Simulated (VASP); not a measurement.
# HfHCl3 (Pm-3m) in VASP: relaxation of cell and atoms with PBE

Aim: the relaxation of cell and atoms of HfHCl3 with PBE.

All numbers are computed with VASP 6.6.1; they aren't measurements. Logs are shortened: lines on timing, memory, paths and dates and some standing lists are left out, and cuts for length are marked.

## 1. The cell of the first run

It takes space group Pm-3m (No. 221, cubic). The conventional cell has a = 4.789 Å, b = 4.789 Å, c = 4.789 Å, α = 90.00°, β = 90.00°, γ = 90.00°. Hf (site symmetry m-3m) has 6 Cl at 2.39 Å within 3.2 Å. H (site symmetry m-3m) has 12 Cl at 3.39 Å and 8 Hf at 4.15 Å within 4.5 Å. Cl (site symmetry 4/mmm) has 2 Hf at 2.39 Å within 3.2 Å.

The cell was generated, and may not be a known phase.

## 2. Relaxation of cell and atoms, PBE

File INCAR:

```
ALGO = Normal
EDIFF = 1E-7
EDIFFG = -0.08
ENCUT = 500
GGA = PE
GGA_COMPAT = F
IBRION = 2
ISIF = 3
ISMEAR = 0
LASPH = T
LCHARG = F
LREAL = F
LWAVE = F
NELM = 120
NELMIN = 4
NSW = 36
PREC = Accurate
SIGMA = 0.15
```

File KPOINTS:

```
k-points
0
Gamma
  3 3 3
```

File POSCAR:

```
HfHCl3
1.0
    4.7892469900      0.0000000000      0.0000000000
    0.0000000000      4.7892469900      0.0000000000
    0.0000000000      0.0000000000      4.7892469900
Hf H Cl
1 1 3
Direct
    0.5000000000      0.5000000000      0.5000000000
    0.0000000000      0.0000000000      0.0000000000
    0.0000000000      0.5000000000      0.5000000000
    0.5000000000      0.5000000000      0.0000000000
    0.5000000000      0.0000000000      0.5000000000
```

Potentials or basis: VASP PAW PBE potentials, release 64 (Hf_pv, H, Cl).

Started as:

```bash
$ cat potpaw_PBE.64/Hf_pv/POTCAR potpaw_PBE.64/H/POTCAR potpaw_PBE.64/Cl/POTCAR > POTCAR
$ mpirun -np 1 vasp_std > vasp.out
```

OUTCAR:

```text
EDIFF = 1E-7
   EDIFFG = -0.08
   ENCUT = 500
   GGA = PE
   IBRION = 2
   ISIF = 3
   ISMEAR = 0
   LASPH = T
   LREAL = F
   NELM = 120
   NELMIN = 4
   NSW = 36
   PREC = Accurate

 ion  position               nearest neighbor table
   1  0.500  0.500  0.500-   3 2.39   4 2.39   5 2.39   4 2.39   5 2.39   3 2.39
   2  0.000  0.000  0.000-
   3  0.000  0.500  0.500-   1 2.39   1 2.39
   4  0.500  0.500  0.000-   1 2.39   1 2.39
   5  0.500  0.000  0.500-   1 2.39   1 2.39

  LATTYP: Found a simple cubic cell.
 ALAT       =     4.7892469900

  Lattice vectors:

 A1 = (   4.7892469900,   0.0000000000,   0.0000000000)
 A2 = (   0.0000000000,   4.7892469900,   0.0000000000)
 A3 = (   0.0000000000,   0.0000000000,   4.7892469900)

Analysis of symmetry for initial positions (statically):
=====================================================================
 Subroutine PRICEL returns:
 Original cell was already a primitive cell.

 Routine SETGRP: Setting up the symmetry group for a
 simple cubic supercell.

 Subroutine GETGRP returns: Found 48 space group operations
 (whereof 48 operations were pure point group operations)
 out of a pool of 48 trial point group operations.

The static configuration has the point symmetry O_h .

Analysis of symmetry for dynamics (positions and initial velocities):
=====================================================================
 Subroutine PRICEL returns:
 Original cell was already a primitive cell.

 Routine SETGRP: Setting up the symmetry group for a
 simple cubic supercell.

 Subroutine GETGRP returns: Found 48 space group operations
 (whereof 48 operations were pure point group operations)
 out of a pool of 48 trial point group operations.

The dynamic configuration has the point symmetry O_h .

 Subroutine INISYM returns: Found 48 space group operations
 (whereof 48 operations are pure point group operations),
 and found     1 'primitive' translations

----------------------------------------------------------------------------------------

                                     Primitive cell

  volume of cell :     109.8504

  direct lattice vectors                    reciprocal lattice vectors
     4.789246990  0.000000000  0.000000000     0.208801092  0.000000000  0.000000000
     0.000000000  4.789246990  0.000000000     0.000000000  0.208801092  0.000000000
     0.000000000  0.000000000  4.789246990     0.000000000  0.000000000  0.208801092

  length of vectors
     4.789246990  4.789246990  4.789246990     0.208801092  0.208801092  0.208801092

  position of ions in fractional coordinates (direct lattice)
     0.500000000  0.500000000  0.500000000
     0.000000000  0.000000000  0.000000000
     0.000000000  0.500000000  0.500000000
     0.500000000  0.500000000  0.000000000
     0.500000000  0.000000000  0.500000000

  ion indices of the primitive-cell ions
   primitive index   ion index
                 1           1
                 2           2
                 3           3
                 4           4
                 5           5

----------------------------------------------------------------------------------------

 KPOINTS: k-points

Automatic generation of k-mesh.
 Grid dimensions read from file:
 generate k-points for:    3    3    3

 Generating k-lattice:

  Cartesian coordinates                     Fractional coordinates (reciprocal lattice)
     0.069600364  0.000000000  0.000000000     0.333333333  0.000000000  0.000000000
     0.000000000  0.069600364  0.000000000     0.000000000  0.333333333  0.000000000
     0.000000000  0.000000000  0.069600364     0.000000000  0.000000000  0.333333333

  Length of vectors
     0.069600364  0.069600364  0.069600364

  Shift w.r.t. Gamma in fractional coordinates (k-lattice)
     0.000000000  0.000000000  0.000000000

 Subroutine IBZKPT returns following result:
 ===========================================

 Found      4 irreducible k-points:

 Following reciprocal coordinates:
            Coordinates               Weight
  0.000000  0.000000  0.000000      1.000000
  0.333333  0.000000  0.000000      6.000000
  0.333333  0.333333  0.000000     12.000000
  0.333333  0.333333  0.333333      8.000000
   k-points           NKPTS =      4   k-points in BZ     NKDIM =      4   number of bands    NBANDS=     20
   number of dos      NEDOS =    301   number of ions     NIONS =      5
   total plane-waves  NPLWV =  46656
   dimension x,y,z NGX =    36 NGY =   36 NGZ =   36
   dimension x,y,z NGXF=    72 NGYF=   72 NGZF=   72
   ions per type =               1   1   3
   NGX,Y,Z   is equivalent  to a cutoff of  12.50, 12.50, 12.50 a.u.
   NGXF,Y,Z  is equivalent  to a cutoff of  24.99, 24.99, 24.99 a.u.
 SYSTEM =  unknown system
   PREC   = accura    normal or accurate (medium, high low for compatibility)
   ISTART =      0    job   : 0-new  1-cont  2-samecut
   ICHARG =      2    charge: 1-file 2-atom 10-const
   ISPIN  =      1    spin polarized calculation?
   LNONCOLLINEAR =      F non collinear calculations
   LSORBIT =      F    spin-orbit coupling
   LASPH  =      T    aspherical Exc in radial PAW
   ENCUT  =  500.0 eV  36.75 Ry    6.06 a.u.   8.73  8.73  8.73*2*pi/ulx,y,z
   NELM   =    120;   NELMIN=  4; NELMDL= -5     # of ELM steps
   EDIFF  = 0.1E-06   stopping-criterion for ELM
   LREAL  =      F    real-space projection
   EDIFFG = -.8E-01   stopping-criterion for IOM
   NSW    =     36    number of steps for IOM
   IBRION =      2    ionic relax: 0-MD 1-quasi-New 2-CG
   NFREE  =      1    steps in history (QN), initial steepest desc. (CG)
   ISIF   =      3    stress and relaxation
   ISYM   =      2    0-nonsym 1-usesym 2-fastsym
   POTIM  = 0.5000    time-step for ionic-motion
   TEBEG  =    0.0;   TEEND  =   0.0 temperature during run
   PSTRESS=    0.0 pullay stress
   NELECT =      32.0000    total number of electrons
   NUPDOWN=      -1.0000    fix difference up-down
   EMIN   =  10.00;   EMAX   =-10.00  energy-range for DOS
   EFERMI =   0.00;   METHOD = LEGACY
   ISMEAR =     0;   SIGMA  =   0.15  broadening in eV -4-tet -1-fermi 0-gaus
   EFERMI_NEDOS =   21; number of points for ismear=-14 and -15
   IALGO  =     38    algorithm
   IMIX   =      4    mixing-type and parameters
     AMIX     =   0.40;   BMIX     =  1.00
     AMIX_MAG =   1.60;   BMIX_MAG =  1.00
  volume/ion in A,a.u.               =      21.97       148.26
  Fermi-wavevector in a.u.,A,eV,Ry     =   1.085236  2.050799 16.024092  1.177738
  Thomas-Fermi vector in A             =   2.221345
   LORBIT       =      0    0 simple, 1 ext, 2 COOP (PROOUT), +10 PAW based schemes
   GGA     = PE    functional components
   LHFCALC =     F    Hartree Fock is set to
   AEXX    =    0.0000 exact exchange contribution
   IVDW    =     0    specifies the selected vdW correction
   LEPSILON=     F    determine dielectric tensor
   LRPA    =     F    only Hartree local field effects (RPA)
 conjugate gradient relaxation of ions
 non-spin polarized calculation
 Gauss-broadening in eV      SIGMA  =   0.15
  energy-cutoff  :      500.00
  volume of cell :      109.85
 maximum number of plane-waves:      2802
 NGX is ok and might be reduce to    36
   NGX = 17   NGY = 17   NGZ = 17

--------------------------------------- Ionic step        1  -------------------------------------------

 number of electron      31.9999988 magnetization

 Free energy of the ion-electron system (eV)
  ---------------------------------------------------
  ext. energy  EPLUGINS =         0.00000000
  ---------------------------------------------------
  free energy    TOTEN  =       -22.11863834 eV

  energy without entropy =      -22.05736871  energy(sigma->0) =      -22.08800353

------------------------ aborting loop because EDIFF is reached ----------------------------------------

  FORCE on cell =-STRESS in cart. coord.  units (eV):
  Direction    XX          YY          ZZ          XY          YZ          ZX
  --------------------------------------------------------------------------------------
  -------------------------------------------------------------------------------------
  Total        3.9922432      3.9922432      3.9922432     -0.0000000     -0.0000000      0.0000000
  in kB       58.2271951     58.2271951     58.2271951     -0.0000000     -0.0000000      0.0000000
  external PRESSURE =      58.2271951 kB  Pullay stress =       0.0000000 kB

 VOLUME and BASIS-vectors are now :
 -----------------------------------------------------------------------------
  energy-cutoff  :      500.00
  volume of cell :      109.85
      direct lattice vectors                 reciprocal lattice vectors
     4.789246990  0.000000000  0.000000000     0.208801092  0.000000000  0.000000000
     0.000000000  4.789246990  0.000000000     0.000000000  0.208801092  0.000000000
     0.000000000  0.000000000  4.789246990     0.000000000  0.000000000  0.208801092

 POSITION                                       TOTAL-FORCE (eV/Angst)
 -----------------------------------------------------------------------------------
      2.39462      2.39462      2.39462         0.000000      0.000000      0.000000
      0.00000      0.00000      0.00000         0.000000      0.000000      0.000000
      0.00000      2.39462      2.39462         0.000000      0.000000      0.000000
      2.39462      2.39462      0.00000         0.000000      0.000000      0.000000
      2.39462      0.00000      2.39462         0.000000      0.000000      0.000000
 -----------------------------------------------------------------------------------
    total drift:                                0.000000      0.000000      0.000000

  FREE ENERGIE OF THE ION-ELECTRON SYSTEM (eV)
  ---------------------------------------------------
  free  energy   TOTEN  =       -22.1186383397 eV
[... 26 lines left out ...]
 POSITION                                       TOTAL-FORCE (eV/Angst)
 -----------------------------------------------------------------------------------
      2.48686      2.48686      2.48686        -0.000000     -0.000000      0.000000
      0.00000      0.00000      0.00000         0.000000      0.000000      0.000000
     -0.00000      2.48686      2.48686        -0.000000     -0.000000      0.000000
      2.48686      2.48686      0.00000         0.000000      0.000000      0.000000
      2.48686     -0.00000      2.48686         0.000000     -0.000000      0.000000
 -----------------------------------------------------------------------------------
    total drift:                                0.000000      0.000000      0.000000

  FREE ENERGIE OF THE ION-ELECTRON SYSTEM (eV)
  ---------------------------------------------------
  free  energy   TOTEN  =       -22.2559195725 eV

  energy  without entropy=      -22.1898264638  energy(sigma->0) =      -22.22287302

--------------------------------------- Ionic step        3  -------------------------------------------

 number of electron      32.0000018 magnetization

 Free energy of the ion-electron system (eV)
  ---------------------------------------------------
  ext. energy  EPLUGINS =         0.00000000
  ---------------------------------------------------
  free energy    TOTEN  =       -22.27683406 eV

  energy without entropy =      -22.21211482  energy(sigma->0) =      -22.24447444

 E-fermi :   2.0275     XC(G=0):  -8.2572

 val. band max:        1.9709899622   @ k =   0.3333   0.0000   0.0000
 cond. band min:       2.0372417721   @ k =   0.3333   0.3333   0.0000
 fundamental gap:      0.0662518099
 Fermi energy:         2.0274622200

 k-point     1 :       0.0000    0.0000    0.0000
  band No.  band energies     occupation
      1     -30.6997      2.00000
      2     -30.6997      2.00000
      3     -30.6997      2.00000
      4     -15.3273      2.00000
      5     -14.6433      2.00000
      6     -14.6433      2.00000
[... 12 lines left out ...]
     19       1.6779      1.99902
     20       3.6276      0.00000

 k-point     2 :       0.3333    0.0000    0.0000
  band No.  band energies     occupation
      1     -30.7133      2.00000
      2     -30.6995      2.00000
      3     -30.6995      2.00000
      4     -15.1555      2.00000
      5     -14.6387      2.00000
      6     -14.5243      2.00000
[... 71 lines left out ...]
 VOLUME and BASIS-vectors are now :
 -----------------------------------------------------------------------------
  energy-cutoff  :      500.00
  volume of cell :      119.22
      direct lattice vectors                 reciprocal lattice vectors
     4.921649757 -0.000000000  0.000000000     0.203183902  0.000000000 -0.000000000
    -0.000000000  4.921649757  0.000000000     0.000000000  0.203183902  0.000000000
     0.000000000 -0.000000000  4.921649757    -0.000000000 -0.000000000  0.203183902

 POSITION                                       TOTAL-FORCE (eV/Angst)
 -----------------------------------------------------------------------------------
      2.46082      2.46082      2.46082        -0.000000     -0.000000      0.000000
      0.00000      0.00000      0.00000         0.000000      0.000000      0.000000
     -0.00000      2.46082      2.46082        -0.000000     -0.000000      0.000000
      2.46082      2.46082      0.00000         0.000000      0.000000      0.000000
      2.46082     -0.00000      2.46082         0.000000     -0.000000      0.000000
 -----------------------------------------------------------------------------------
    total drift:                                0.000000      0.000000      0.000000

  FREE ENERGIE OF THE ION-ELECTRON SYSTEM (eV)
  ---------------------------------------------------
  free  energy   TOTEN  =       -22.2768340597 eV

  energy  without entropy=      -22.2121148169  energy(sigma->0) =      -22.24447444

 reached required accuracy - stopping structural energy minimisation
```

Wall time 46 s (1 thread of Intel Xeon (Emerald Rapids), shared host); peak memory 0.21 GiB.

Results:

| Quantity | Value |
| --- | --- |
| Free energy | -22.2768 eV |
| Relaxed volume | 23.84 Å³/atom |
| Relaxed cell | a = 4.922 Å, b = 4.922 Å, c = 4.922 Å, α = 90.00°, β = 90.00°, γ = 90.00° |
| Space group after relaxing (to 0.1 Å) | Pm-3m (No. 221) |
| Energy gained by relaxing | 31.6 meV/atom |
| Ionic steps | 3 |
| Pressure after relaxing | 0.0 GPa |
| Band gap on the k mesh | zero (bands 16 and 17 overlap by 0.36 eV) |

The path:
| step | energy change (eV) | largest force (eV/Å) | pressure (GPa) | volume (Å³) |
| --- | --- | --- | --- | --- |
| 1 | 0.0000 | 0.0000 | 5.82 | 109.85 |
| 2 | -0.1373 | 0.0000 | -1.71 | 123.04 |
| 3 | -0.1582 | 0.0000 | 0.02 | 119.22 |

Final structure:
```
CELL_PARAMETERS angstrom
4.92165 0.00000 0.00000
0.00000 4.92165 0.00000
0.00000 0.00000 4.92165
ATOMIC_POSITIONS crystal
Hf 0.50000 0.50000 0.50000
H 0.00000 0.00000 0.00000
Cl 0.00000 0.50000 0.50000
Cl 0.50000 0.50000 0.00000
Cl 0.50000 0.00000 0.50000
```

Caveat: the k points lie up to 0.43 Å⁻¹ apart in the final cell; spin-orbit coupling is left out, which moves the levels of the heavy elements.

The gap in the log of VASP goes by the Fermi energy; the results here count the filled bands.